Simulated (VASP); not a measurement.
# MoS2: relaxation of cell and atoms with PBE

Crystal: MoS2.

```xyz
6
Lattice="2.9393 0.0000 0.0000 -1.4696 2.5455 0.0000 0.0000 0.0000 10.6945" Properties=species:S:1:pos:R:3 pbc="T T T"
Mo    1.4696    0.8485    2.6736
Mo    0.0000    1.6970    8.0209
S     1.4696    0.8485    6.4857
S     0.0000    1.6970    4.2088
S     1.4696    0.8485    9.5560
S     0.0000    1.6970    1.1385
```

```json
{
 "Program": "VASP 6.6.1",
 "Task": "relaxation of cell and atoms",
 "Functional": "PBE",
 "Potentials or basis": "VASP PAW PBE potentials, release 64 (Mo_sv, S)",
 "Cutoff": "600 eV",
 "k mesh": "12 × 12 × 4",
 "Occupations": "gaussian, width 0.1 eV",
 "Spin": "no spin polarisation",
 "Target pressure": "50 GPa",
 "Dipole correction": "no",
 "Further INCAR settings": "ALGO = Normal; EDIFF = 1e-07; IBRION = 2; EDIFFG = -0.008; NSW = 70; ISIF = 3"
}
```

```
Relaxed volume                                             : 12.89 Å³/atom
Relaxed cell                                               : a = 2.910 Å, b = 2.910 Å, c = 10.547 Å, α = 90.00°, β = 90.00°, γ = 120.00°
Space group after relaxing (to 0.1 Å)                      : P6_3/mmc (No. 194)
Energy change on relaxing (the run minimises the enthalpy) : +102.0 meV/atom
Ionic steps                                                : 10
Pressure after relaxing                                    : 50.0 GPa
Band gap on the k mesh                                     : zero (bands 26 and 27 overlap by 0.72 eV)
```

Stress tensor (GPa, compression positive):
```
50.05  0.00  0.00
 0.00 50.05  0.00
 0.00  0.00 49.96
```

Step by step:
```
step  energy change (eV)  largest force (eV/Å)  pressure (GPa)  volume (Å³)
   1              0.0000                1.4727           49.20        80.01
   2              0.1030                0.5174           41.23        79.24
   3              0.0164                0.0160           43.20        79.45
   4              1.7688                0.2861           63.33        74.05
   5              0.6404                0.1017           50.75        77.29
   6              0.6179                0.0112           50.14        77.33
   7              0.6170                0.0034           50.09        77.33
   8              0.6172                0.0055           50.10        77.33
   9              0.5975                0.0115           49.80        77.40
  10              0.6118                0.0007           50.02        77.35
```

Final structure:
```xyz
6
Lattice="2.9101 0.0000 0.0000 -1.4551 2.5202 0.0000 0.0000 0.0000 10.5465" Properties=species:S:1:pos:R:3 pbc="T T T"
Mo    1.4551    0.8401    2.6366
Mo    0.0000    1.6802    7.9099
S     1.4551    0.8401    6.3235
S     0.0000    1.6802    4.2231
S     1.4551    0.8401    9.4963
S     0.0000    1.6802    1.0502
```

Levels at points of the mesh, in eV from the Fermi level:
| k point | band 23 | band 24 | band 25 | band 26 | band 27 | band 28 | band 29 | band 30 |
| --- | --- | --- | --- | --- | --- | --- | --- | --- |
| (0.00, 0.00, 0.00) | -2.00 | -2.00 | 0.20 | 0.50 | 1.77 | 1.77 | 2.19 | 2.19 |
| (0.50, 0.00, 0.00) | -2.51 | -2.18 | -1.89 | -1.00 | 1.90 | 2.27 | 2.44 | 2.53 |
| (0.00, 0.00, 0.50) | -2.19 | -2.19 | 0.41 | 0.41 | 1.99 | 1.99 | 1.99 | 1.99 |
| (0.50, 0.00, 0.50) | -2.00 | -2.00 | -1.78 | -1.78 | 2.28 | 2.28 | 2.60 | 2.60 |

Wall time 20 min on 1 thread of Intel(R) Xeon(R) 6975P-C (Granite Rapids) (shared host), peak memory 0.32 GiB.

Caveat: the cell is relaxed towards a set pressure, so the run minimises the enthalpy, not the energy.
